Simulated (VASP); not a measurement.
Set up this calculation in VASP 6.6.1, as the native input.

```
Task                   : single point
Functional             : PBE
Potentials or basis    : VASP PAW PBE potentials, release 64 (Co)
Cutoff                 : 600 eV
k mesh                 : 18 × 18 × 18
Occupations            : fermi-dirac, width 0.1 eV
Spin                   : no spin polarisation
Dipole correction      : no
Further INCAR settings : ALGO = Normal; EDIFF = 1e-06; NBANDS = 10
```

The structure of Co lies in POSCAR:

```
Co
1.0
    0.0000000000      1.7516599892      1.7516599892
    1.7516599892      0.0000000000      1.7516599892
    1.7516599892      1.7516599892      0.0000000000
Co
1
Direct
    0.0000000000      0.0000000000      0.0000000000
```

This isn't the form of Co at room conditions, which is hcp.

These files were run (other wordings do the same):

INCAR

```
SYSTEM = Co
PREC = Accurate
ENCUT = 600
EDIFF = 1E-6
ISMEAR = -1
SIGMA = 0.1
LREAL = .False.
LASPH = .True.
NELM = 120
ALGO = Normal
ISIF = 2
LWAVE = .False.
LCHARG = .False.
GGA = PE
NBANDS = 10
GGA_COMPAT = .False.
```

KPOINTS

```
regular mesh
0
Gamma
  18 18 18
  0 0 0
```

Potentials or basis: VASP PAW PBE potentials, release 64 (Co).

Run with:

```sh
$ cat potpaw_PBE.64/Co/POTCAR > POTCAR
$ mpirun -np 1 vasp_std > vasp.out
```

It gave:

| Quantity | Value |
| --- | --- |
| Pressure | -9.6 GPa |
| Band gap on the k mesh | zero (an odd number of electrons rules out a gap without spin polarisation) |

Caveat: the cell stands under tension; the run has no spin polarisation.

Wall time 20 s on 1 thread of Intel Xeon 8259CL (shared host), peak memory 0.15 GiB.
